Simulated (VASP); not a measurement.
Set up this calculation in VASP 6.6.1, as the native input.

* Task: single point
* Functional: PBEsol
* Potentials or basis: VASP PAW PBE potentials, release 64 (Sc_sv)
* Cutoff: 520 eV
* k mesh: 18 × 18 × 18
* Occupations: gaussian, width 0.15 eV
* Spin: no spin polarisation
* Dipole correction: no
* Further INCAR settings: ALGO = Fast; EDIFF = 1e-07; NBANDS = 12

The structure of Sc lies in POSCAR:

```
Sc
1.0
    0.0000000000      2.1853562500      2.2705000000
    2.1853562500      0.0000000000      2.2705000000
    2.1853562500      2.1853562500      0.0000000000
Sc
1
Direct
    0.0000000000      0.0000000000      0.0000000000
```

This cell differs from its parent crystal: strain -0.0375 x Voigt [1, 1, 0, 0, 0, 0].

These files were run (other wordings do the same):

INCAR

```
PREC = Accurate
ENCUT = 520
EDIFF = 1E-7
ISMEAR = 0
SIGMA = 0.15
LREAL = False
LASPH = True
NELM = 60
ALGO = Fast
ISIF = 2
LWAVE = False
LCHARG = False
GGA = PS
NBANDS = 12
```

KPOINTS

```
regular mesh
0
Gamma
  18 18 18
```

Potentials or basis: VASP PAW PBE potentials, release 64 (Sc_sv).

The run is started by

```bash
$ cat potpaw_PBE.64/Sc_sv/POTCAR > POTCAR
$ mpirun -np 1 vasp_std > vasp.out
```

It gave:

```json
{"Pressure": "5.2 GPa", "Band gap on the k mesh": "zero (an odd number of electrons rules out a gap without spin polarisation)"}
```

Caveat: the cell differs from its parent crystal (strain -0.0375 x Voigt [1, 1, 0, 0, 0, 0]); the cell stands under pressure; the PAW data sets were made with another functional, which shifts forces and pressure a little.

Wall time 46 s on 1 thread of Intel(R) Xeon(R) 6975P-C (Granite Rapids), with other jobs on the host, peak memory 0.23 GiB.
